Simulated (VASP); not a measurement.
# Mo4S9 in VASP: single point with PBEsol

Aim: the single point of Mo4S9 with PBEsol.

Program: VASP 6.6.1. These are calculated values, not measurements. Logs are shortened: lines on timing, memory, paths and dates and some standing lists are left out, and cuts for length are marked.

## Step 1: The cell of the first run

The cell holds a slab with vacuum, 26 atoms: a = 3.120 Å, b = 12.305 Å, c = 26.465 Å, α = 90.00°, β = 90.00°, γ = 97.28°.

## Step 2: Single point, PBEsol

Contents of INCAR:

```
SYSTEM = Mo4S9
ALGO = Normal
DIPOL = 0.5 0.5 0.500
EDIFF = 1E-6
ENCUT = 400
GGA = PS
GGA_COMPAT = .False.
IDIPOL = 3
ISIF = 2
ISMEAR = 0
ISYM = 0
KPAR = 4
LASPH = .True.
LCHARG = .False.
LDIPOL = .True.
LREAL = .False.
LWAVE = .False.
NBANDS = 129
NELM = 120
NELMDL = -8
PREC = Accurate
SIGMA = 0.1
```

Contents of KPOINTS:

```
k-points
0
Gamma
  11 3 1
  0 0 0
```

Contents of POSCAR:

```
Mo4S9
1.0
    3.1204068984      0.0000000000      0.0000000000
   -1.5602034492     12.2053355685      0.0000000000
    0.0000000000      0.0000000000     26.4654146161
S Mo
18 8
Direct
    0.1832290337      0.3664580675      0.2833887210
    0.5626858631      0.1253717262      0.3092899437
    0.9291439306      0.8582878612      0.3343038880
    0.3086007599      0.6172015199      0.3602051106
    0.6750588274      0.3501176549      0.3852190549
    0.0545156568      0.1090313136      0.4111202775
    0.4209737243      0.8419474486      0.4361342218
    0.8004305536      0.6008611073      0.4620354444
    0.1668886211      0.3337772423      0.4870493887
    0.5463454505      0.0926909010      0.5129506113
    0.9128035180      0.8256070359      0.5379645556
    0.2922603473      0.5845206947      0.5638657782
    0.6587184148      0.3174368296      0.5888797225
    0.0381752442      0.0763504883      0.6147809451
    0.4046333117      0.8092666233      0.6397948894
    0.7840901410      0.5681802820      0.6656961120
    0.1505482085      0.3010964170      0.6907100563
    0.5300050379      0.0600100757      0.7166112790
    0.7459148968      0.4918297937      0.3217969158
    0.4918297937      0.9836595874      0.3727120827
    0.2377446905      0.4754893811      0.4236272496
    0.9836595874      0.9673191748      0.4745424165
    0.7295744842      0.4591489685      0.5254575835
    0.4754893811      0.9509787621      0.5763727504
    0.2214042779      0.4428085558      0.6272879173
    0.9673191748      0.9346383495      0.6782030842
```

Potentials or basis: VASP PAW PBE potentials, release 64 (S, Mo_sv).

Started as:

```console
$ cat potpaw_PBE.64/S/POTCAR potpaw_PBE.64/Mo_sv/POTCAR > POTCAR
$ mpirun -np 4 vasp_std > vasp.out
```

OUTCAR:

```text
SYSTEM = Mo4S9
   EDIFF = 1E-6
   ENCUT = 400
   GGA = PS
   ISIF = 2
   ISMEAR = 0
   ISYM = 0
   LASPH = .True.
   LREAL = .False.
   NELM = 120
   NELMDL = -8
   PREC = Accurate

 ion  position               nearest neighbor table
   1  0.183  0.366  0.283-  19 2.41  19 2.41
   2  0.563  0.125  0.309-  20 2.41
   3  0.929  0.858  0.334-  20 2.41  20 2.41
   4  0.309  0.617  0.360-  21 2.41  19 2.41  19 2.41
   5  0.675  0.350  0.385-  21 2.41  21 2.41  19 2.41
   6  0.055  0.109  0.411-  22 2.41  20 2.41  20 2.41
   7  0.421  0.842  0.436-  22 2.41  22 2.41  20 2.41
   8  0.800  0.601  0.462-  21 2.41  21 2.41  23 2.41
   9  0.167  0.334  0.487-  23 2.41  23 2.41  21 2.41
  10  0.546  0.093  0.513-  22 2.41  22 2.41  24 2.41
  11  0.913  0.826  0.538-  24 2.41  24 2.41  22 2.41
  12  0.292  0.585  0.564-  23 2.41  23 2.41  25 2.41
  13  0.659  0.317  0.589-  23 2.41  25 2.41  25 2.41
  14  0.038  0.076  0.615-  24 2.41  24 2.41  26 2.41
  15  0.405  0.809  0.640-  24 2.41  26 2.41  26 2.41
  16  0.784  0.568  0.666-  25 2.41  25 2.41
  17  0.151  0.301  0.691-  25 2.41
  18  0.530  0.060  0.717-  26 2.41  26 2.41
  19  0.746  0.492  0.322-   4 2.41   1 2.41   4 2.41   1 2.41   5 2.41  21 3.12  21 3.12
  20  0.492  0.984  0.373-   2 2.41   3 2.41   3 2.41   6 2.41   6 2.41   7 2.41  22 3.12  22 3.12

  21  0.238  0.475  0.424-   4 2.41   5 2.41   5 2.41   8 2.41   8 2.41   9 2.41  19 3.12  19 3.12
                            23 3.12  23 3.12
  22  0.984  0.967  0.475-   6 2.41   7 2.41   7 2.41  10 2.41  10 2.41  11 2.41  20 3.12  20 3.12
                            24 3.12  24 3.12
  23  0.730  0.459  0.525-  12 2.41  12 2.41  13 2.41   9 2.41   9 2.41   8 2.41  25 3.12  25 3.12
                            21 3.12  21 3.12
  24  0.475  0.951  0.576-  15 2.41  14 2.41  14 2.41  11 2.41  11 2.41  10 2.41  26 3.12  26 3.12
                            22 3.12  22 3.12
  25  0.221  0.443  0.627-  17 2.41  16 2.41  16 2.41  13 2.41  13 2.41  12 2.41  23 3.12  23 3.12

  26  0.967  0.935  0.678-  15 2.41  18 2.41  18 2.41  15 2.41  14 2.41  24 3.12  24 3.12

IMPORTANT INFORMATION: All symmetrisations will be switched off!
NOSYMM: (Re-)initialisation of all symmetry stuff for point group C_1.

----------------------------------------------------------------------------------------

                                     Primitive cell

  volume of cell :    1007.9515

  direct lattice vectors                    reciprocal lattice vectors
     3.120406898  0.000000000  0.000000000     0.320471026  0.040965691  0.000000000
    -1.560203449 12.205335569  0.000000000     0.000000000  0.081931381  0.000000000
     0.000000000  0.000000000 26.465414616     0.000000000  0.000000000  0.037785163

  length of vectors
     3.120406898 12.304651606 26.465414616     0.323078731  0.081931381  0.037785163

  position of ions in fractional coordinates (direct lattice)
     0.183229034  0.366458067  0.283388721
     0.562685863  0.125371726  0.309289944
     0.929143931  0.858287861  0.334303888
     0.308600760  0.617201520  0.360205111
     0.675058827  0.350117655  0.385219055
     0.054515657  0.109031314  0.411120277
[... 18 lines left out ...]
     0.221404278  0.442808556  0.627287917
     0.967319175  0.934638349  0.678203084

  ion indices of the primitive-cell ions
   primitive index   ion index
                 1           1
                 2           2
                 3           3
                 4           4
                 5           5
                 6           6
[... 18 lines left out ...]
                25          25
                26          26

----------------------------------------------------------------------------------------

 KPOINTS: k-points

Automatic generation of k-mesh.
 Grid dimensions read from file:
 generate k-points for:   11    3    1

 Generating k-lattice:

  Cartesian coordinates                     Fractional coordinates (reciprocal lattice)
     0.029133730  0.003724154  0.000000000     0.090909091  0.000000000  0.000000000
     0.000000000  0.027310460  0.000000000     0.000000000  0.333333333  0.000000000
     0.000000000  0.000000000  0.037785163     0.000000000  0.000000000  1.000000000

  Length of vectors
     0.029370794  0.027310460  0.037785163

  Shift w.r.t. Gamma in fractional coordinates (k-lattice)
     0.000000000  0.000000000  0.000000000
[... 14 lines left out ...]
|        whereas your k-lattice is simple monoclinic.                         |
|                                                                             |
|     Results are often still useful ...                                      |
|                                                                             |
 -----------------------------------------------------------------------------

 WARNING: IBZKPT: internal override: KBLOWUP is changed to .FALSE.
      ... skipping the blow-up phase ...

 Subroutine IBZKPT returns following result:
 ===========================================

 Found     17 irreducible k-points:

 Following reciprocal coordinates:
            Coordinates               Weight
  0.000000  0.000000  0.000000      1.000000
  0.090909  0.000000  0.000000      2.000000
  0.181818  0.000000  0.000000      2.000000
  0.272727 -0.000000  0.000000      2.000000
  0.363636  0.000000  0.000000      2.000000
  0.454545 -0.000000  0.000000      2.000000
[... 9 lines left out ...]
 -0.181818  0.333333  0.000000      2.000000
 -0.090909  0.333333  0.000000      2.000000
   k-points           NKPTS =     17   k-points in BZ     NKDIM =     17   number of bands    NBANDS=    129
   number of dos      NEDOS =    301   number of ions     NIONS =     26
   total plane-waves  NPLWV = 288000
   dimension x,y,z NGX =    20 NGY =   80 NGZ =  180
   dimension x,y,z NGXF=    40 NGYF=  160 NGZF=  360
   ions per type =              18   8
   NGX,Y,Z   is equivalent  to a cutoff of  10.66, 10.81, 11.31 a.u.
   NGXF,Y,Z  is equivalent  to a cutoff of  21.31, 21.62, 22.61 a.u.
 SYSTEM =  Mo4S9
   PREC   = accura    normal or accurate (medium, high low for compatibility)
   ISTART =      0    job   : 0-new  1-cont  2-samecut
   ICHARG =      2    charge: 1-file 2-atom 10-const
   ISPIN  =      1    spin polarized calculation?
   LNONCOLLINEAR =      F non collinear calculations
   LSORBIT =      F    spin-orbit coupling
   LASPH  =      T    aspherical Exc in radial PAW
   ENCUT  =  400.0 eV  29.40 Ry    5.42 a.u.   5.09 20.07 43.16*2*pi/ulx,y,z
   NELM   =    120;   NELMIN=  2; NELMDL= -8     # of ELM steps
   EDIFF  = 0.1E-05   stopping-criterion for ELM
   LREAL  =      F    real-space projection
   EDIFFG = 0.1E-04   stopping-criterion for IOM
   NSW    =      0    number of steps for IOM
   IBRION =     -1    ionic relax: 0-MD 1-quasi-New 2-CG
   NFREE  =      0    steps in history (QN), initial steepest desc. (CG)
   ISIF   =      2    stress and relaxation
   ISYM   =      0    0-nonsym 1-usesym 2-fastsym
   POTIM  = 0.5000    time-step for ionic-motion
   TEBEG  =    0.0;   TEEND  =   0.0 temperature during run
   PSTRESS=    0.0 pullay stress
   NELECT =     220.0000    total number of electrons
   NUPDOWN=      -1.0000    fix difference up-down
   EMIN   =  10.00;   EMAX   =-10.00  energy-range for DOS
   EFERMI =   0.00;   METHOD = LEGACY
   ISMEAR =     0;   SIGMA  =   0.10  broadening in eV -4-tet -1-fermi 0-gaus
   EFERMI_NEDOS =   21; number of points for ismear=-14 and -15
   IALGO  =     38    algorithm
   IMIX   =      4    mixing-type and parameters
     AMIX     =   0.40;   BMIX     =  1.00
     AMIX_MAG =   1.60;   BMIX_MAG =  1.00
  volume/ion in A,a.u.               =      38.77       261.62
  Fermi-wavevector in a.u.,A,eV,Ry     =   0.985680  1.862665 13.218939  0.971565
  Thomas-Fermi vector in A             =   2.117005
   LORBIT       =      0    0 simple, 1 ext, 2 COOP (PROOUT), +10 PAW based schemes
   GGA     = PS    functional components
   LHFCALC =     F    Hartree Fock is set to
   AEXX    =    0.0000 exact exchange contribution
   IVDW    =     0    specifies the selected vdW correction
   LEPSILON=     F    determine dielectric tensor
   LRPA    =     F    only Hartree local field effects (RPA)
 non-spin polarized calculation
 Gauss-broadening in eV      SIGMA  =   0.10
  energy-cutoff  :      400.00
  volume of cell :     1007.95
 maximum number of plane-waves:     18386
   NGX = 11   NGY = 41   NGZ = 87

 dipolmoment           0.000000      0.000000      0.000008 electrons x Angstroem

 number of electron     219.9999996 magnetization

 dipolmoment           0.000000      0.000000     -0.000001 electrons x Angstroem

 Free energy of the ion-electron system (eV)
  ---------------------------------------------------
  ext. energy  EPLUGINS =         0.00000000
  ---------------------------------------------------
  free energy    TOTEN  =      -183.77450467 eV

  energy without entropy =     -183.70049080  energy(sigma->0) =     -183.73749774

 E-fermi :   0.3448     XC(G=0):  -5.5712

 val. band max:        0.3397662704   @ k =   0.3636   0.0000   0.0000
 cond. band min:       0.3468980654   @ k =  -0.3636   0.3333   0.0000
 fundamental gap:      0.0071317950
 Fermi energy:         0.3447636383

 k-point     1 :       0.0000    0.0000    0.0000
  band No.  band energies     occupation
      1     -61.2601      2.00000
      2     -61.2600      2.00000
      3     -61.0989      2.00000
      4     -61.0989      2.00000
      5     -61.0587      2.00000
      6     -61.0587      2.00000
[... 2114 lines left out ...]
    121       1.4247      0.00000
    122       1.6055      0.00000
 [bands above 122 left out]

------------------------ aborting loop because EDIFF is reached ----------------------------------------

 vacuum level on the upper side and lower side of the slab       (xc-potential included)        -0.100        -0.100

  FORCE on cell =-STRESS in cart. coord.  units (eV):
  Direction    XX          YY          ZZ          XY          YZ          ZX
  --------------------------------------------------------------------------------------
  -------------------------------------------------------------------------------------
  Total       -8.4570454    -17.7959547     -7.5154371     -0.0000351      1.1507754      0.0009045
  in kB      -13.4427955    -28.2873470    -11.9460731     -0.0000558      1.8292013      0.0014377
  external PRESSURE =     -17.8920719 kB  Pullay stress =       0.0000000 kB

 VOLUME and BASIS-vectors are now :
 -----------------------------------------------------------------------------
  energy-cutoff  :      400.00
  volume of cell :     1007.95
      direct lattice vectors                 reciprocal lattice vectors
     3.120406898  0.000000000  0.000000000     0.320471026  0.040965691  0.000000000
    -1.560203449 12.205335569  0.000000000     0.000000000  0.081931381  0.000000000
     0.000000000  0.000000000 26.465414616     0.000000000  0.000000000  0.037785163

 POSITION                                       TOTAL-FORCE (eV/Angst)
 -----------------------------------------------------------------------------------
     -0.00000      4.47274      7.50000         0.000338      1.670170     -0.061739
      1.56020      1.53020      8.18549        -0.000588     -0.995455      0.677254
      1.56020     10.47569      8.84749        -0.000130      1.184049      0.229124
     -0.00000      7.53315      9.53298        -0.000217      0.438747     -0.949617
      1.56020      4.27330     10.19498         0.000261      0.762860     -1.029200
      0.00000      1.33076     10.88047         0.000313     -0.213177     -0.134932
[... 18 lines left out ...]
      0.00000      5.40463     16.60143        -0.000282     -0.193728      1.056763
      1.56020     11.40757     17.94893         0.000089      3.133789     -1.968029
 -----------------------------------------------------------------------------------
    total drift:                               -0.000152     -0.000020      0.000077

  FREE ENERGIE OF THE ION-ELECTRON SYSTEM (eV)
  ---------------------------------------------------
  free  energy   TOTEN  =      -183.7745046658 eV

  energy  without entropy=     -183.7004908042  energy(sigma->0) =     -183.73749774

 vacuum level on the upper side and lower side of the slab         5.773         5.773
```

It took 49 min on 4 MPI ranks of Oxide Virtual Turin-like, shared host; peak memory 1.3 GiB.

Results:

* Free energy: -183.7745 eV
* Largest force: 3.701 eV/Å
* Band gap on the k mesh: zero (bands 110 and 111 overlap by 0.13 eV)

Forces on the atoms (eV/Å):
```
S    0.000  1.670 -0.062
S   -0.001 -0.995  0.677
S    0.000  1.184  0.229
S    0.000  0.439 -0.950
S    0.000  0.763 -1.029
S    0.000 -0.213 -0.135
S    0.000  0.074  0.264
S    0.000 -0.042 -0.190
S    0.000  0.175 -0.148
S    0.000 -0.175  0.148
S    0.000  0.041  0.190
S    0.000 -0.074 -0.264
S    0.000  0.213  0.135
S    0.000 -0.763  1.029
S    0.000 -0.439  0.950
S    0.000 -1.184 -0.229
S    0.001  0.995 -0.677
S    0.000 -1.670  0.062
Mo   0.000 -3.133  1.968
Mo   0.000  0.194 -1.057
Mo   0.000  0.136  0.178
Mo   0.000 -0.078 -0.132
Mo   0.000  0.078  0.132
Mo   0.000 -0.136 -0.178
Mo   0.000 -0.194  1.057
Mo   0.000  3.134 -1.968
```

Levels at points of the mesh, in eV from the Fermi level:
| k point | band 106 | band 107 | band 108 | band 109 | band 110 | band 111 | band 112 | band 113 | band 114 | band 115 |
| --- | --- | --- | --- | --- | --- | --- | --- | --- | --- | --- |
| (0.00, 0.00, 0.00) | -0.71 | -0.44 | -0.32 | -0.21 | -0.19 | -0.03 | 0.00 | 0.10 | 0.40 | 0.55 |

Caveat: the PAW data sets were made with another functional, which shifts forces and pressure a little.
